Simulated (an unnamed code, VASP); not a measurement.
**KBr in VASP and in the unnamed code**

File INCAR:

```
ALGO     = Normal         # electronic algorithm
EDIFF    = 1E-6           # SCF threshold, eV
ENCUT    = 520            # plane-wave cutoff, eV
GGA      = PE             # functional
ISIF     = 2              # what is computed and relaxed
ISMEAR   = 0              # smearing method
LASPH    = True           # aspherical terms in the spheres
LCHARG   = False          # write CHGCAR
LREAL    = False          # projectors in reciprocal space
LWAVE    = False          # write WAVECAR
NBANDS   = 15             # bands
NELM     = 80             # most SCF steps
PREC     = Accurate       # precision mode
SIGMA    = 0.05           # smearing width, eV
```

File KPOINTS:

```
k-points
0
Gamma
  6 6 6
```

POSCAR

```
KBr
1.0
    0.0000000000      3.5394375000      3.2925000000
    3.5394375000      0.0000000000      3.2925000000
    3.5394375000      3.5394375000      0.0000000000
K Br
1 1
Direct
    0.0000000000      0.0000000000      0.0000000000
    0.5000000000      0.5000000000      0.5000000000
```

Input for the unnamed code:

```yaml
crystal:
  lattice:
    - [0.0, 3.5394375, 3.2925]
    - [3.5394375, 0.0, 3.2925]
    - [3.5394375, 3.5394375, 0.0]
  atoms:
    - { symbol: K, position: [0.0, 0.0, 0.0] }
    - { symbol: Br, position: [0.5, 0.5, 0.5] }
basis:
  ecutwfc: 420
kpoints:
  mp_grid: { grid: [6, 6, 6] }
hamiltonian:
  xc: pbe
scf:
  occupations: { method: gaussian, width: 0.05 }
output:
  forces: true
  stress: true
  eigenvalues: true
```

Change from the starting cell: strain +0.0750 x Voigt [1, 1, 0, 0, 0, 0], atoms carried along.

Alike in both runs: task single point; functional PBE; k mesh 6 × 6 × 6; occupations gaussian, width 0.05 eV; no spin polarisation.

|  | VASP | unnamed code |
| --- | --- | --- |
| version | VASP 6.6.1 | unnamed code |
| potentials or method | VASP PAW PBE potentials, release 64 (K_sv, Br) | scalar-relativistic, plane waves, PAW |
| plane-wave cutoff (eV) | 520 | 420 |
| valence electrons in the cell | 16 | 16 |

VASP gave:

* gap on the k mesh at the Fermi level (eV): 4.09
* least direct gap on the mesh (eV): 4.09
* pressure (GPa): -0.8
* traceless stress, the component that is largest in VASP (GPa): 0.86

**Question.** Estimate the unnamed code's values.

**Answer.** gap on the k mesh at the Fermi level (eV): 4.09; least direct gap on the mesh (eV): 4.09; pressure (GPa): -0.8; traceless stress, the component that is largest in VASP (GPa): 0.85.

Time and hardware:

|  | VASP | unnamed code |
| --- | --- | --- |
| wall time | not given | 2.3 s |
| run on | 1 core | 1 thread |
| processor | Intel Xeon 6975P-C (Granite Rapids) | not recorded |
| launch command | `mpirun -np 1 vasp_std > vasp.out` | `dft run input.yaml --threads 1 --pin off --max-ram 1228MiB --backend cpu --events-out ev --progress --plain --runs-dir out` |

Each time is that of a single run on a shared host, so it is rough. A run may also have computed things that aren't shown. The unnamed code was a development build. These times show the scale of the cost.
